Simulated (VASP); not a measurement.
The system is Ta.

```
Ta
1.0
    -1.65945    1.65945    1.65945
     1.65945   -1.65945    1.65945
     1.65945    1.65945   -1.65945
Ta
1
Direct
  0.00000 0.00000 0.00000
```

Base run:

| Property | Result |
| --- | --- |
| Program | VASP 6.6.1 |
| Functional | LDA |
| Potentials or basis | VASP PAW LDA potentials, release 64 (Ta_pv) |
| Cutoff | 500 eV |
| k mesh | 14 × 14 × 14 |
| Occupations | gaussian, width 0.05 eV |
| Spin | no spin polarisation |

Its results: band gap on the k mesh zero (an odd number of electrons rules out a gap without spin polarisation); pressure -10.8 GPa.

Q: The run is repeated on the same cell with these changes: functional from LDA to PBEsol; potentials or basis from VASP PAW LDA potentials, release 64 (Ta_pv) to VASP PAW PBE potentials, release 64 (Ta_pv). What comes out?

A: Band gap on the k mesh zero (an odd number of electrons rules out a gap without spin polarisation); pressure -6.6 GPa.

Caveats: the cell stands under tension; spin-orbit coupling is left out, which moves the levels of the heavy elements; the PAW data sets were made with another functional, which shifts forces and pressure a little (at least some runs).

Wall times: PBEsol single point, 5.7 s; LDA single point, 11 s. They ran on one MPI rank of Intel Xeon 8481C. Launch command: `mpirun -np 1 vasp_std > vasp.out`. This isn't a like-for-like benchmark. The hosts were shared, so the times are rough.
